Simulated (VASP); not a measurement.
# ZnO in VASP: notebook

Runs on ZnO. Level: PBE+D3(BJ). Tasks: single point.

All numbers are computed with VASP 6.6.1; they aren't measurements. Logs are shortened: lines on timing, memory, paths and dates and some standing lists are left out, and cuts for length are marked.

### 1 The cell of the first run

The cell holds a slab with vacuum, 4 atoms: a = 3.272 Å, b = 3.272 Å, c = 17.500 Å, α = 90.00°, β = 90.00°, γ = 120.00°.

### 2 Single point, PBE+D3(BJ)

File INCAR:

```
SYSTEM = ZnO
PREC = Accurate
ENCUT = 520
EDIFF = 1E-6
ISMEAR = 0
SIGMA = 0.05
LREAL = .False.
LASPH = .True.
NELM = 120
ALGO = Normal
ISIF = 2
LWAVE = .False.
LCHARG = .False.
LDIPOL = .True.
IDIPOL = 3
DIPOL = 0.5 0.5 0.357
GGA = PE
IVDW = 12
NBANDS = 26
GGA_COMPAT = .False.
NELMDL = -8
```

File KPOINTS:

```
Automatic mesh
0
Gamma
  9 9 1
  0 0 0
```

File POSCAR:

```
ZnO
1.0
    3.2718507611      0.0000000000      0.0000000000
   -1.6359253806      2.8335058765      0.0000000000
    0.0000000000      0.0000000000     17.5000000000
Zn O
2 2
Direct
    0.3333333333      0.6666666667      0.2571428571
    0.3333333333      0.6666666667      0.4571428571
    0.6666666667      0.3333333333      0.2571428571
    0.6666666667      0.3333333333      0.4571428571
```

Potentials or basis: VASP PAW PBE potentials, release 64 (Zn, O).

Run with:

```sh
$ cat potpaw_PBE.64/Zn/POTCAR potpaw_PBE.64/O/POTCAR > POTCAR
$ mpirun -np 1 vasp_std > vasp.out
```

OUTCAR:

```text
SYSTEM = ZnO
   PREC = Accurate
   ENCUT = 520
   EDIFF = 1E-6
   ISMEAR = 0
   LREAL = .False.
   LASPH = .True.
   NELM = 120
   ISIF = 2
   GGA = PE
   IVDW = 12
   NELMDL = -8
 IVDW          = 12

 ion  position               nearest neighbor table
   1  0.333  0.667  0.257-   3 1.89   3 1.89   3 1.89
   2  0.333  0.667  0.457-   4 1.89   4 1.89   4 1.89
   3  0.667  0.333  0.257-   1 1.89   1 1.89   1 1.89
   4  0.667  0.333  0.457-   2 1.89   2 1.89   2 1.89

  LATTYP: Found a hexagonal cell.
 ALAT       =     3.2718507611
 C/A-ratio  =     5.3486547150

  Lattice vectors:

 A1 = (   3.2718507611,   0.0000000000,   0.0000000000)
 A2 = (  -1.6359253806,   2.8335058765,   0.0000000000)
 A3 = (   0.0000000000,   0.0000000000,  17.5000000000)

Analysis of symmetry for initial positions (statically):
=====================================================================
 Subroutine PRICEL returns:
 Original cell was already a primitive cell.

 Routine SETGRP: Setting up the symmetry group for a
 hexagonal supercell.

 Subroutine GETGRP returns: Found 12 space group operations
 (whereof  6 operations were pure point group operations)
 out of a pool of 24 trial point group operations.

The static configuration has the point symmetry C_3v.
 The point group associated with its full space group is D_3h.

Analysis of symmetry for dynamics (positions and initial velocities):
=====================================================================
 Subroutine PRICEL returns:
 Original cell was already a primitive cell.

 Routine SETGRP: Setting up the symmetry group for a
 hexagonal supercell.

 Subroutine GETGRP returns: Found 12 space group operations
 (whereof  6 operations were pure point group operations)
 out of a pool of 24 trial point group operations.

The dynamic configuration has the point symmetry C_3v.
 The point group associated with its full space group is D_3h.

 Subroutine INISYM returns: Found 12 space group operations
 (whereof  6 operations are pure point group operations),
 and found     1 'primitive' translations

----------------------------------------------------------------------------------------

                                     Primitive cell

  volume of cell :     162.2391

  direct lattice vectors                    reciprocal lattice vectors
     3.271850761  0.000000000  0.000000000     0.305637412  0.176459842  0.000000000
    -1.635925381  2.833505876  0.000000000     0.000000000  0.352919685  0.000000000
     0.000000000  0.000000000 17.500000000     0.000000000  0.000000000  0.057142857

  length of vectors
     3.271850761  3.271850761 17.500000000     0.352919685  0.352919685  0.057142857

  position of ions in fractional coordinates (direct lattice)
     0.333333333  0.666666667  0.257142857
     0.333333333  0.666666667  0.457142857
     0.666666667  0.333333333  0.257142857
     0.666666667  0.333333333  0.457142857

  ion indices of the primitive-cell ions
   primitive index   ion index
                 1           1
                 2           2
                 3           3
                 4           4

----------------------------------------------------------------------------------------

 KPOINTS: Automatic mesh

Automatic generation of k-mesh.
 Grid dimensions read from file:
 generate k-points for:    9    9    1

 Generating k-lattice:

  Cartesian coordinates                     Fractional coordinates (reciprocal lattice)
     0.033959712  0.019606649  0.000000000     0.111111111 -0.000000000  0.000000000
     0.000000000  0.039213298  0.000000000     0.000000000  0.111111111  0.000000000
     0.000000000  0.000000000  0.057142857     0.000000000  0.000000000  1.000000000

  Length of vectors
     0.039213298  0.039213298  0.057142857

  Shift w.r.t. Gamma in fractional coordinates (k-lattice)
     0.000000000  0.000000000  0.000000000

 Subroutine IBZKPT returns following result:
 ===========================================

 Found     12 irreducible k-points:

 Following reciprocal coordinates:
            Coordinates               Weight
  0.000000  0.000000  0.000000      1.000000
  0.111111  0.000000  0.000000      6.000000
  0.222222  0.000000  0.000000      6.000000
  0.333333  0.000000  0.000000      6.000000
  0.444444  0.000000  0.000000      6.000000
  0.111111  0.111111  0.000000      6.000000
  0.222222  0.111111  0.000000     12.000000
  0.333333  0.111111  0.000000     12.000000
  0.444444  0.111111  0.000000      6.000000
  0.222222  0.222222  0.000000      6.000000
  0.333333  0.222222  0.000000     12.000000
  0.333333  0.333333  0.000000      2.000000
   k-points           NKPTS =     12   k-points in BZ     NKDIM =     12   number of bands    NBANDS=     26
   number of dos      NEDOS =    301   number of ions     NIONS =      4
   total plane-waves  NPLWV =  80640
   dimension x,y,z NGX =    24 NGY =   24 NGZ =  140
   dimension x,y,z NGXF=    48 NGYF=   48 NGZF=  280
   ions per type =               2   2
   NGX,Y,Z   is equivalent  to a cutoff of  12.19, 12.19, 13.30 a.u.
   NGXF,Y,Z  is equivalent  to a cutoff of  24.39, 24.39, 26.60 a.u.
 SYSTEM =  ZnO
   PREC   = accura    normal or accurate (medium, high low for compatibility)
   ISTART =      0    job   : 0-new  1-cont  2-samecut
   ICHARG =      2    charge: 1-file 2-atom 10-const
   ISPIN  =      1    spin polarized calculation?
   LNONCOLLINEAR =      F non collinear calculations
   LSORBIT =      F    spin-orbit coupling
   LASPH  =      T    aspherical Exc in radial PAW
   ENCUT  =  520.0 eV  38.22 Ry    6.18 a.u.   6.08  6.08 32.54*2*pi/ulx,y,z
   NELM   =    120;   NELMIN=  2; NELMDL= -8     # of ELM steps
   EDIFF  = 0.1E-05   stopping-criterion for ELM
   LREAL  =      F    real-space projection
   EDIFFG = 0.1E-04   stopping-criterion for IOM
   NSW    =      0    number of steps for IOM
   IBRION =     -1    ionic relax: 0-MD 1-quasi-New 2-CG
   NFREE  =      0    steps in history (QN), initial steepest desc. (CG)
   ISIF   =      2    stress and relaxation
   ISYM   =      2    0-nonsym 1-usesym 2-fastsym
   POTIM  = 0.5000    time-step for ionic-motion
   TEBEG  =    0.0;   TEEND  =   0.0 temperature during run
   PSTRESS=    0.0 pullay stress
   NELECT =      36.0000    total number of electrons
   NUPDOWN=      -1.0000    fix difference up-down
   EMIN   =  10.00;   EMAX   =-10.00  energy-range for DOS
   EFERMI =   0.00;   METHOD = LEGACY
   ISMEAR =     0;   SIGMA  =   0.05  broadening in eV -4-tet -1-fermi 0-gaus
   EFERMI_NEDOS =   21; number of points for ismear=-14 and -15
   IALGO  =     38    algorithm
   IMIX   =      4    mixing-type and parameters
     AMIX     =   0.40;   BMIX     =  1.00
     AMIX_MAG =   1.60;   BMIX_MAG =  1.00
  volume/ion in A,a.u.               =      40.56       273.71
  Fermi-wavevector in a.u.,A,eV,Ry     =   0.991114  1.872935 13.365108  0.982308
  Thomas-Fermi vector in A             =   2.122833
   LORBIT       =      0    0 simple, 1 ext, 2 COOP (PROOUT), +10 PAW based schemes
   GGA     = PE    functional components
   LHFCALC =     F    Hartree Fock is set to
   AEXX    =    0.0000 exact exchange contribution
   IVDW    =    12    specifies the selected vdW correction
   LEPSILON=     F    determine dielectric tensor
   LRPA    =     F    only Hartree local field effects (RPA)
 non-spin polarized calculation
 Gauss-broadening in eV      SIGMA  =   0.05
  energy-cutoff  :      520.00
  volume of cell :      162.24
 maximum number of plane-waves:      4400
   NGX = 13   NGY = 13   NGZ = 65

 dipolmoment           0.000000      0.000000      0.000051 electrons x Angstroem

 number of electron      36.0000060 magnetization

 dipolmoment           0.000000      0.000000     -0.000006 electrons x Angstroem

 Free energy of the ion-electron system (eV)
  ---------------------------------------------------
  ext. energy  EPLUGINS =         0.00000000
  ---------------------------------------------------
  free energy    TOTEN  =       -16.92547688 eV

  energy without entropy =      -16.92547688  energy(sigma->0) =      -16.92547688

 E-fermi :  -3.0464     XC(G=0):  -4.1103

 val. band max:       -3.3202274359   @ k =   0.0000   0.0000   0.0000
 cond. band min:      -2.1122943852   @ k =   0.0000   0.0000   0.0000
 fundamental gap:      1.2079330507
 Fermi energy:        -3.0463668463

 k-point     1 :       0.0000    0.0000    0.0000
  band No.  band energies     occupation
      1     -20.8846      2.00000
      2     -20.8309      2.00000
      3      -9.5197      2.00000
      4      -9.5197      2.00000
      5      -9.5086      2.00000
      6      -9.5085      2.00000
[... 18 lines left out ...]
     25       4.1846      0.00000
     26       7.0914      0.00000

 k-point     2 :       0.1111    0.0000    0.0000
  band No.  band energies     occupation
      1     -20.8283      2.00000
      2     -20.7763      2.00000
      3      -9.5461      2.00000
      4      -9.5310      2.00000
      5      -9.4364      2.00000
      6      -9.4252      2.00000
[... 18 lines left out ...]
     25       4.3678      0.00000
     26       7.1741      0.00000

 k-point     3 :       0.2222    0.0000    0.0000
  band No.  band energies     occupation
      1     -20.6830      2.00000
      2     -20.6354      2.00000
      3      -9.5717      2.00000
      4      -9.5470      2.00000
      5      -9.2040      2.00000
      6      -9.1929      2.00000
[... 18 lines left out ...]
     25       4.8676      0.00000
     26       6.8516      0.00000

 k-point     4 :       0.3333    0.0000    0.0000
  band No.  band energies     occupation
      1     -20.5125      2.00000
      2     -20.4705      2.00000
      3      -9.5018      2.00000
      4      -9.4673      2.00000
      5      -8.8868      2.00000
      6      -8.8766      2.00000
[... 18 lines left out ...]
     25       5.3890      0.00000
     26       5.9453      0.00000

 k-point     5 :       0.4444    0.0000    0.0000
  band No.  band energies     occupation
      1     -20.3982      2.00000
      2     -20.3600      2.00000
      3      -9.3540      2.00000
      4      -9.3144      2.00000
      5      -8.6905      2.00000
      6      -8.6305      2.00000
[... 18 lines left out ...]
     25       5.8398      0.00000
     26       6.4425      0.00000

 k-point     6 :       0.1111    0.1111    0.0000
  band No.  band energies     occupation
      1     -20.7274      2.00000
      2     -20.6784      2.00000
      3      -9.5704      2.00000
      4      -9.5490      2.00000
      5      -9.2768      2.00000
      6      -9.2652      2.00000
[... 18 lines left out ...]
     25       4.7167      0.00000
     26       7.3303      0.00000

 k-point     7 :       0.2222    0.1111    0.0000
  band No.  band energies     occupation
      1     -20.5692      2.00000
      2     -20.5252      2.00000
      3      -9.5348      2.00000
      4      -9.5058      2.00000
      5      -8.9903      2.00000
      6      -8.9779      2.00000
[... 18 lines left out ...]
     25       5.3737      0.00000
     26       6.0938      0.00000

 k-point     8 :       0.3333    0.1111    0.0000
  band No.  band energies     occupation
      1     -20.4264      2.00000
      2     -20.3871      2.00000
      3      -9.3858      2.00000
      4      -9.3536      2.00000
      5      -8.6718      2.00000
      6      -8.6578      2.00000
[... 18 lines left out ...]
     25       5.6333      0.00000
     26       6.5805      0.00000

 k-point     9 :       0.4444    0.1111    0.0000
  band No.  band energies     occupation
      1     -20.3690      2.00000
      2     -20.3317      2.00000
      3      -9.2704      2.00000
      4      -9.2385      2.00000
      5      -8.6923      2.00000
      6      -8.5883      2.00000
[... 18 lines left out ...]
     25       6.2098      0.00000
     26       6.6924      0.00000

 k-point    10 :       0.2222    0.2222    0.0000
  band No.  band energies     occupation
      1     -20.4381      2.00000
      2     -20.3984      2.00000
      3      -9.3892      2.00000
      4      -9.3629      2.00000
      5      -8.6720      2.00000
      6      -8.6562      2.00000
[... 18 lines left out ...]
     25       5.9118      0.00000
     26       6.4193      0.00000

 k-point    11 :       0.3333    0.2222    0.0000
  band No.  band energies     occupation
      1     -20.3515      2.00000
      2     -20.3148      2.00000
      3      -9.1903      2.00000
      4      -9.1725      2.00000
      5      -8.6700      2.00000
      6      -8.5713      2.00000
[... 18 lines left out ...]
     25       6.1891      0.00000
     26       6.6293      0.00000

 k-point    12 :       0.3333    0.3333    0.0000
  band No.  band energies     occupation
      1     -20.3222      2.00000
      2     -20.2864      2.00000
      3      -9.0797      2.00000
      4      -9.0707      2.00000
      5      -8.6676      2.00000
      6      -8.5729      2.00000
[... 18 lines left out ...]
     25       6.3654      0.00000
     26       6.4781      0.00000

------------------------ aborting loop because EDIFF is reached ----------------------------------------

 vacuum level on the upper side and lower side of the slab       (xc-potential included)        -0.191        -0.195

 Edisp (eV)   -0.47113

 E8    (eV) :    -0.1846

  FORCE on cell =-STRESS in cart. coord.  units (eV):
  Direction    XX          YY          ZZ          XY          YZ          ZX
  --------------------------------------------------------------------------------------
  -------------------------------------------------------------------------------------
  Total       0.25877     0.25877    -0.00544    -0.00000     0.00000     0.00000
  in kB       2.55542     2.55542    -0.05372    -0.00000     0.00000     0.00000
  external pressure =        1.69 kB  Pullay stress =        0.00 kB

 VOLUME and BASIS-vectors are now :
 -----------------------------------------------------------------------------
  energy-cutoff  :      520.00
  volume of cell :      162.24
      direct lattice vectors                 reciprocal lattice vectors
     3.271850761  0.000000000  0.000000000     0.305637412  0.176459842  0.000000000
    -1.635925381  2.833505876  0.000000000     0.000000000  0.352919685  0.000000000
     0.000000000  0.000000000 17.500000000     0.000000000  0.000000000  0.057142857

 POSITION                                       TOTAL-FORCE (eV/Angst)
 -----------------------------------------------------------------------------------
     -0.00000      1.88900      4.50000         0.000000     -0.000000      0.065698
     -0.00000      1.88900      8.00000         0.000000     -0.000000     -0.065698
      1.63593      0.94450      4.50000        -0.000000      0.000000     -0.078208
      1.63593      0.94450      8.00000        -0.000000      0.000000      0.078208
 -----------------------------------------------------------------------------------
    total drift:                                0.000010     -0.000006     -0.000221

  FREE ENERGIE OF THE ION-ELECTRON SYSTEM (eV)
  ---------------------------------------------------
  free  energy   TOTEN  =       -17.3966114818 eV

  energy  without entropy=      -17.3966114818  energy(sigma->0) =      -17.39661148

 vacuum level on the upper side and lower side of the slab         1.720         1.717
```

Wall time 67 s (1 thread of Intel Xeon Platinum 8259CL at 2.50GHz (Skylake/Cascade Lake), shared host); peak memory 0.29 GiB.

What came out:

| Item | Value |
| --- | --- |
| Free energy | -17.3966 eV |
| Largest force | 0.078 eV/Å |
| Band gap on the k mesh | 1.21 eV, direct |
| Dispersion energy per atom | -0.118 eV |

Forces on the atoms (eV/Å):
```
Zn   0.000  0.000  0.066
Zn   0.000  0.000 -0.066
O    0.000  0.000 -0.078
O    0.000  0.000  0.078
```

### 3 Single point, PBE+D3(BJ)

Edit INCAR of step 2 so:

```diff
@@ -12,8 +12,11 @@
 LWAVE = .False.
-LCHARG = .False.
+LCHARG = .True.
 LDIPOL = .True.
 IDIPOL = 3
-DIPOL = 0.5 0.5 0.357
+DIPOL = 0.5 0.5 0.372
 GGA = PE
 IVDW = 12
+LELF = .True.
+LVHAR = .True.
+LVACPOTAV = .True.
 NBANDS = 26
```

KPOINTS is that of step 2.

File POSCAR:

```
ZnO
1.0
    3.2718507611      0.0000000000      0.0000000000
   -1.6359253806      2.8335058765      0.0000000000
    0.0000000000      0.0000000000     17.5000000000
Zn O
2 2
Direct
    0.3333333333      0.6666666667      0.2571428571
    0.3333333333      0.6666666667      0.4868571429
    0.6666666667      0.3333333333      0.2571428571
    0.6666666667      0.3333333333      0.4868571429
```

Potentials or basis: VASP PAW PBE potentials, release 64 (Zn, O).

Run with:

```sh
$ cat potpaw_PBE.64/Zn/POTCAR potpaw_PBE.64/O/POTCAR > POTCAR
$ mpirun -np 1 vasp_std > vasp.out
```

Wall time 67 s (1 thread of Intel Xeon Platinum 8259CL at 2.50GHz (Skylake/Cascade Lake), shared host); peak memory 0.28 GiB.

The run converged. Its results:

```
Free energy                : -17.3805 eV
Largest force              : 0.063 eV/Å
Band gap on the k mesh     : 1.31 eV, direct
Dispersion energy per atom : -0.107 eV
```

Forces on the atoms (eV/Å):
```
Zn   0.000  0.000  0.063
Zn   0.000  0.000 -0.063
O    0.000  0.000 -0.010
O    0.000  0.000  0.010
```

Levels at points of the mesh, in eV from the valence-band top:
```
           k point  band 16  band 17  band 18  band 19  band 20  band 21
(0.00, 0.00, 0.00)    -0.01     0.00     0.00     1.31     2.16     4.48
```

[end of part 1 of 2]
